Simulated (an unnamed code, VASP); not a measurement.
# NaF: VASP beside the unnamed code

INCAR

```
  PREC = Accurate
  ENCUT = 600
  EDIFF = 1E-6
  ISMEAR = 0
  SIGMA = 0.02
  LREAL = F
  LASPH = T
  NELM = 100
  ALGO = Normal
  ISIF = 3
  LWAVE = F
  LCHARG = F
  GGA = PE
  IBRION = 2
  NSW = 100
  EDIFFG = -0.01
```

KPOINTS

```
regular mesh
0
Gamma
  6 6 4
```

Contents of POSCAR:

```
NaF
1.0
    3.9142846100      0.0000000000      0.0000000000
    0.0000000000      3.9142846100      0.0000000000
    0.0000000000      0.0000000000      5.5356343800
Na F
2 2
Direct
    0.0000000000      0.5000000000      0.0000000000
    0.5000000000      0.0000000000      0.5000000000
    0.5000000000      0.5000000000      0.2500000000
    0.5000000000      0.5000000000      0.7500000000
```

Input for the unnamed code:

```yaml
crystal:
  lattice:
    - [3.91428461, 0.0, 0.0]
    - [0.0, 3.91428461, 0.0]
    - [0.0, 0.0, 5.53563438]
  atoms:
    - { symbol: Na, position: [0.0, 0.5, 0.0] }
    - { symbol: Na, position: [0.5, 0.0, 0.5] }
    - { symbol: F, position: [0.5, 0.5, 0.25] }
    - { symbol: F, position: [0.5, 0.5, 0.75] }
basis:
  ecutwfc: 420
kpoints:
  mp_grid: { grid: [6, 6, 4] }
hamiltonian:
  xc: pbe
scf:
  occupations: { method: gaussian, width: 0.02 }
output:
  forces: true
  stress: true
  eigenvalues: true
  write_density: true
  write_potential: true
  elf: true
  volumetric_format: npy
relax:
  adjacent_minimum: "off"
  f_tol: 0.01
  max_steps: 80
  cell: { stress_tol: 0.05 }
```

Change from the starting cell: ordered vacancies on the anion sites of fluorite (P4_2/mmc, No. 131).

Alike in both runs: task relaxation of cell and atoms; functional PBE; k mesh 6 × 6 × 4; occupations gaussian, width 0.02 eV; no spin polarisation.

```csv
,VASP,unnamed code
version,VASP 6.6.1,unnamed code
potentials or method,"VASP PAW PBE potentials, release 64 (Na_pv, F)","scalar-relativistic, plane waves, PAW"
plane-wave cutoff (eV),600,420
valence electrons in the cell,28,32
```

The unnamed code gave:

```
gap on the k mesh at the Fermi level, each at its own relaxed structure (eV)  : 4.65
relaxed volume (Å³/atom)                                                      : 16.76
relaxed length of the cell vector where the two differ most in proportion (Å) : 6.039
```

Estimate VASP's values.

gap on the k mesh at the Fermi level, each at its own relaxed structure (eV): 4.64; relaxed volume (Å³/atom): 16.72; relaxed length of the cell vector where the two differ most in proportion (Å): 6.034.

VASP's potentials hold 28 valence electrons a cell and the unnamed code's 32, so a difference there can come from the potentials and not from the codes.

Noted on VASP's run: the volume moved by over 15 %.

How long it took:

- unnamed code: 30 s of wall time on 1 thread of an Arm Neoverse V1, started by `dft run input.yaml --threads 1 --pin off --max-ram 2048MiB --backend cpu --events-out ev --progress --plain --runs-dir out`.

Each time is that of a single run on a host shared with other jobs, which can slow it. The unnamed code's time covers its whole relaxation, of 10 steps. The unnamed code was a development build. These times show the scale of the cost.
